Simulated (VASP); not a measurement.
Pr4O:

```
Pr O
1.0
    -5.26031   -0.01498    0.00608
     0.00608    0.06211   -5.22656
    -0.02996  -10.45219    0.12421
Pr O
8 2
Cartesian
  -0.0299 -7.8111 -2.6113
  -0.0878 -2.4919 -2.6071
  -2.5921 -7.8734 0.1072
  -2.5239 -2.6455 0.0080
  -2.6645 -10.4101 -2.4370
  -2.6703 -5.2445 -2.4621
  -5.2779 -10.4123 -5.0691
  -5.3037 -5.1424 -5.1307
  -2.6477 -7.8631 -2.5457
  -2.6530 -2.5832 -2.6091
```

| Item | Value |
| --- | --- |
| Program | VASP 6.6.1 |
| Task | relaxation of cell and atoms |
| Functional | PBE |
| Potentials or basis | VASP PAW PBE potentials, release 64 (Pr_3, O), 4f in core |
| Cutoff | 600 eV |
| k mesh | 4 × 4 × 2 |
| Occupations | gaussian, width 0.2 eV |
| Spin | no spin polarisation |

At the start: pressure -1.7 GPa; volume 28.73 Å³/atom.

Where does the relaxation end?

Over 10 steps the energy falls by 21.7 meV/atom and the volume is 27.66 Å³/atom (-3.7 %); space group P1 (No. 1, to 0.1 Å) before, Pm-3m (No. 221, to 0.1 Å).

The path:
```tsv
step	energy change (eV)	largest force (eV/Å)	pressure (GPa)	volume (Å³)
1	0.0000	0.6221	-1.71	287.32
2	-0.1239	0.4766	0.43	274.71
3	-0.1254	0.4576	0.72	273.18
4	-0.1762	0.2937	0.42	274.59
5	-0.2027	0.1300	0.04	276.51
6	-0.2126	0.0899	-0.06	277.09
7	-0.2143	0.0677	-0.13	277.44
8	-0.2157	0.0414	0.09	276.25
9	-0.2157	0.0386	0.12	276.12
10	-0.2166	0.0129	0.03	276.58
```

Final structure:
```
Pr O
1.0
    -5.17101    0.00016    0.00002
    -0.00001    0.00012   -5.17087
     0.00010  -10.34398    0.00042
Pr O
8 2
Direct
  0.99955 0.50051 0.75020
  0.00024 0.49994 0.24976
  0.49926 0.00039 0.75015
  0.50038 0.99957 0.24999
  0.49991 0.49997 0.00004
  0.50049 0.49960 0.49989
  0.99985 0.00029 0.00002
  0.00032 0.99979 0.49997
  0.49949 0.50039 0.75005
  0.50051 0.49954 0.24993
```

Caveat: the run has no spin polarisation.

Run time: the PBE cell relaxation behind this (10 atoms in its input) took 44 min of wall time on one MPI rank of AMD EPYC 9R14 (Zen 4). Command: `mpirun -np 1 vasp_std > vasp.out`. The host was shared with other jobs, which can slow a run.
